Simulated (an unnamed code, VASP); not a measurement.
**Two plane-wave programs on MgCdTe3**

```
Mg Cd Te
1.0
     5.60210    0.00000    0.00000
     0.00000    5.60210    0.00000
     0.00000    0.00000    5.60210
Mg Cd Te
1 1 3
Direct
  0.50000 0.50000 0.50000
  0.00000 0.00000 0.00000
  0.50000 0.00000 0.00000
  0.00000 0.50000 0.00000
  0.00000 0.00000 0.50000
```

Change from the starting cell: species swapped into the EuH3Pd type (Pm-3m, No. 221).

Alike in both runs: functional PBE; k mesh 8 × 8 × 8; occupations gaussian, width 0.1 eV; no spin polarisation.

The unnamed code relaxed the structure, and its values are those at the end. VASP's run is a single point on that final structure, the one shown.

```csv
,VASP,unnamed code
version,VASP 6.6.1,unnamed code
potentials or method,"VASP PAW PBE potentials, release 64 (Mg, Cd, Te)","scalar-relativistic, plane waves, PAW"
plane-wave cutoff (eV),520,420
valence electrons in the cell,32,78
```

The unnamed code gave:

```
gap on the k mesh at the Fermi level (eV) : none
pressure (GPa)                            : 0.0
```

Problem. Estimate VASP's values.

Solution. gap on the k mesh at the Fermi level (eV): none; pressure (GPa): 0.1.

A gap of «none» marks a metal or a gap that the smearing closes. With one functional, cell and mesh, what is left measures potentials, basis and numerics. VASP's potentials hold 32 valence electrons a cell and the unnamed code's 78, so a difference there can come from the potentials and not from the codes.

Neither program's run includes spin-orbit coupling.

How long it took:

- unnamed code: 68 s of wall time on 1 thread of an Intel Xeon at 2.5 GHz (Skylake/Cascade Lake), started by `dft run input.yaml --threads 1 --pin off --max-ram 2560MiB --backend cpu --events-out ev --progress --plain --runs-dir out`.

Each time is that of a single run on a shared host, so it is rough. The unnamed code's time covers its whole relaxation, of 2 steps. The unnamed code was a development build.
